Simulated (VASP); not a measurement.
# Zn (P6_3/mmc) in VASP: elastic constants with PBE

Aim: the elastic constants of Zn with PBE.

All numbers are computed with VASP 6.6.1; they aren't measurements. Logs are shortened: lines on timing, memory, paths and dates and some standing lists are left out, and cuts for length are marked.

## (1) The cell of the first run

It takes space group P6_3/mmc (No. 194, hexagonal). Conventional cell: a = 2.641 Å, b = 2.641 Å, c = 5.067 Å, α = 90.00°, β = 90.00°, γ = 120.00°. Within 3.5 Å of Zn (site symmetry -6m2) lie 12 Zn at 2.64 to 2.96 Å.

## (2) Elastic constants, PBE

Contents of INCAR:

```
SYSTEM = Zn
  PREC = Accurate
  ENCUT = 600
  EDIFF = 1E-8
  ISMEAR = -1
  SIGMA = 0.15
  LREAL = .False.
  LASPH = .True.
  NELM = 100
  ALGO = Fast
  ISIF = 3
  LWAVE = .False.
  LCHARG = .False.
  GGA = PE
  IBRION = 6
  NFREE = 2
  POTIM = 0.015
  NSW = 1
```

Contents of KPOINTS:

```
regular mesh
0
Gamma
  18 18 8
  0 0 0
```

Contents of POSCAR:

```
Zn
1.0
    2.6407275012      0.0000000000      0.0000000000
   -1.3203637506      2.2869371005      0.0000000000
    0.0000000000      0.0000000000      5.0672508422
Zn
2
Direct
    0.3333333333      0.6666666667      0.2500000000
    0.6666666667      0.3333333333      0.7500000000
```

Potentials or basis: VASP PAW PBE potentials, release 64 (Zn).

Command:

```console
> cat potpaw_PBE.64/Zn/POTCAR > POTCAR
> mpirun -np 1 vasp_std > vasp.out
```

OUTCAR:

```text
SYSTEM = Zn
   PREC = Accurate
   ENCUT = 600
   EDIFF = 1E-8
   ISMEAR = -1
   LREAL = .False.
   LASPH = .True.
   NELM = 100
   ISIF = 3
   GGA = PE
   IBRION = 6
   NFREE = 2
   POTIM = 0.015
   NSW = 1

 ion  position               nearest neighbor table
   1  0.333  0.667  0.250-   2 2.96   2 2.96   2 2.96   2 2.96   2 2.96   2 2.96
   2  0.667  0.333  0.750-   1 2.96   1 2.96   1 2.96   1 2.96   1 2.96   1 2.96

  LATTYP: Found a hexagonal cell.
 ALAT       =     2.6407275012
 C/A-ratio  =     1.9188844134

  Lattice vectors:

 A1 = (   2.6407275012,   0.0000000000,   0.0000000000)
 A2 = (  -1.3203637506,   2.2869371005,   0.0000000000)
 A3 = (   0.0000000000,   0.0000000000,   5.0672508422)

Analysis of symmetry for initial positions (statically):
=====================================================================
 Subroutine PRICEL returns:
 Original cell was already a primitive cell.

 Routine SETGRP: Setting up the symmetry group for a
 hexagonal supercell.

 Subroutine GETGRP returns: Found 24 space group operations
 (whereof 12 operations were pure point group operations)
 out of a pool of 24 trial point group operations.

The static configuration has the point symmetry D_3d.
 The point group associated with its full space group is D_6h.

Analysis of symmetry for dynamics (positions and initial velocities):
=====================================================================
 Subroutine PRICEL returns:
 Original cell was already a primitive cell.

 Routine SETGRP: Setting up the symmetry group for a
 hexagonal supercell.

 Subroutine GETGRP returns: Found 24 space group operations
 (whereof 12 operations were pure point group operations)
 out of a pool of 24 trial point group operations.

The dynamic configuration has the point symmetry D_3d.
 The point group associated with its full space group is D_6h.
[... 351 lines left out ...]
      2      -5.5943      2.00000
      3      -4.8876      2.00000
      4      -4.6238      2.00000
      5      -4.6238      2.00000
      6      -4.5820      2.00000
[... 433 lines left out ...]
      3      -5.0541      2.00000
      4      -4.6399      2.00000
      5      -4.4691      2.00000
      6      -4.4645      2.00000
[... 8 lines left out ...]
     15       8.3311      0.00000
     16       9.8900      0.00000

 [... further k-points ...]
[... 5 lines left out ...]
  --------------------------------------------------------------------------------------
  -------------------------------------------------------------------------------------
  Total        0.0670180      0.0670180      0.0172040      0.0000000      0.0000000      0.0000000
  in kB        3.5087448      3.5087448      0.9007217      0.0000000      0.0000000      0.0000000
  external PRESSURE =       2.6394038 kB  Pullay stress =       0.0000000 kB
[... 17 lines left out ...]
  FREE ENERGIE OF THE ION-ELECTRON SYSTEM (eV)
  ---------------------------------------------------
  free  energy   TOTEN  =        -2.2327962612 eV

  energy  without entropy=       -2.2026308625  energy(sigma->0) =       -2.21771356

 INTERNAL STRAIN TENSORS FROM STRAINED CELLS
 ============================================

 INTERNAL STRAIN TENSOR FOR ION    1 for displacements in x,y,z  (eV/Angst):
          X           Y           Z          XY          YZ          ZX
  --------------------------------------------------------------------------------
  x     0.00000    -0.00000    -0.00000     0.27041     0.00000     0.00000
  y     0.27019    -0.28626    -0.00000    -0.00002    -0.00001     0.00001
  z     0.00000    -0.00000     0.00000     0.00000    -0.00196     0.00000

 INTERNAL STRAIN TENSORS FROM DISPLACED ATOMS
 ============================================

 INTERNAL STRAIN TENSOR FOR ION    1 for displacements in x,y,z  (eV/Angst):
          X           Y           Z          XY          YZ          ZX
  --------------------------------------------------------------------------------
  x     0.00000     0.00000     0.00000     0.27565     0.00000     0.00000
  y     0.27565    -0.27565    -0.00000     0.00000     0.00000     0.00000
  z    -0.00000     0.00000     0.00000     0.00000    -0.00000     0.00000

 INTERNAL STRAIN TENSOR FOR ION    2 for displacements in x,y,z  (eV/Angst):
          X           Y           Z          XY          YZ          ZX
  --------------------------------------------------------------------------------
  x     0.00000     0.00000     0.00000    -0.27565     0.00000     0.00000
  y    -0.27565     0.27565     0.00000     0.00000     0.00000     0.00000
  z     0.00000    -0.00000     0.00000     0.00000     0.00000     0.00000

 Eigenvectors and eigenvalues of the dynamical matrix
 ----------------------------------------------------

   1 f  =    3.778122 THz    23.738642 2PiTHz  126.024594 cm-1    15.625051 meV
             X         Y         Z           dx          dy          dz
     -0.000000  1.524625  1.266813     0.000000    0.000000    0.707107
      1.320364  0.762312  3.800438    -0.000000   -0.000000   -0.707107
[... 16 lines left out ...]
   5 f  =    0.000000 THz     0.000000 2PiTHz    0.000001 cm-1     0.000000 meV
             X         Y         Z           dx          dy          dz
     -0.000000  1.524625  1.266813     0.083359   -0.633343   -0.303196
      1.320364  0.762312  3.800438     0.083359   -0.633343   -0.303196

   6 f/i=    0.000000 THz     0.000000 2PiTHz    0.000001 cm-1     0.000000 meV
             X         Y         Z           dx          dy          dz
     -0.000000  1.524625  1.266813    -0.701970   -0.082555   -0.020548
      1.320364  0.762312  3.800438    -0.701970   -0.082555   -0.020548

--------------------------------------------------------------------------------------------------------

 ELASTIC MODULI CONTR FROM IONIC RELAXATION (kBar)
 Direction    XX          YY          ZZ          XY          YZ          ZX
 --------------------------------------------------------------------------------
 XX          -8.4716      8.4716      0.0000      0.0000      0.0000      0.0000
 YY           8.4716     -8.4716     -0.0000      0.0000     -0.0000      0.0000
 ZZ           0.0000     -0.0000     -0.0000      0.0000     -0.0000      0.0000
 XY           0.0000      0.0000      0.0000     -8.4716      0.0000      0.0000
 YZ           0.0000     -0.0000     -0.0000      0.0000     -0.0000      0.0000
 ZX           0.0000      0.0000      0.0000      0.0000      0.0000      0.0000
 --------------------------------------------------------------------------------

 TOTAL ELASTIC MODULI (kBar)
 Direction    XX          YY          ZZ          XY          YZ          ZX
 --------------------------------------------------------------------------------
 XX        1741.9080    372.8241    461.2183      0.0000      0.0000      0.0000
 YY         372.8241   1741.9080    461.2183      0.0000     -0.0000      0.0000
 ZZ         461.2183    461.2183    606.1256     -0.0000      0.0000      0.0000
 XY          -0.0000      0.0000     -0.0000    684.5420     -0.0000     -0.0000
 YZ           0.0000     -0.0000      0.0000     -0.0000    298.5377      0.0000
 ZX           0.0000      0.0000      0.0000      0.0000      0.0000    298.5378
 --------------------------------------------------------------------------------
```

It took 44 min on 1 thread of Intel Xeon Platinum 8259CL at 2.50GHz (Skylake/Cascade Lake), shared host; peak memory 0.81 GiB.

Results:

```yaml
Voigt_bulk_modulus: 74 GPa
Highest_phonon_frequency_at_Γ: 126 cm⁻¹
```

Phonon frequencies in cm⁻¹ (negative: imaginary):
```tsv
q point	frequencies
(0.000, 0.000, 0.000)	0 0 0 62 62 126
```

Elastic tensor in Voigt notation (GPa, in the Cartesian axes of the cell as first typed):
```
174  37  46   0   0   0
 37 174  46   0   0   0
 46  46  61   0   0   0
  0   0   0  30   0   0
  0   0   0   0  30   0
  0   0   0   0   0  68
```

Clamped-ion elastic tensor (GPa):
```
175  36  46   0   0   0
 36 175  46   0   0   0
 46  46  61   0   0   0
  0   0   0  30   0   0
  0   0   0   0  30   0
  0   0   0   0   0  69
```
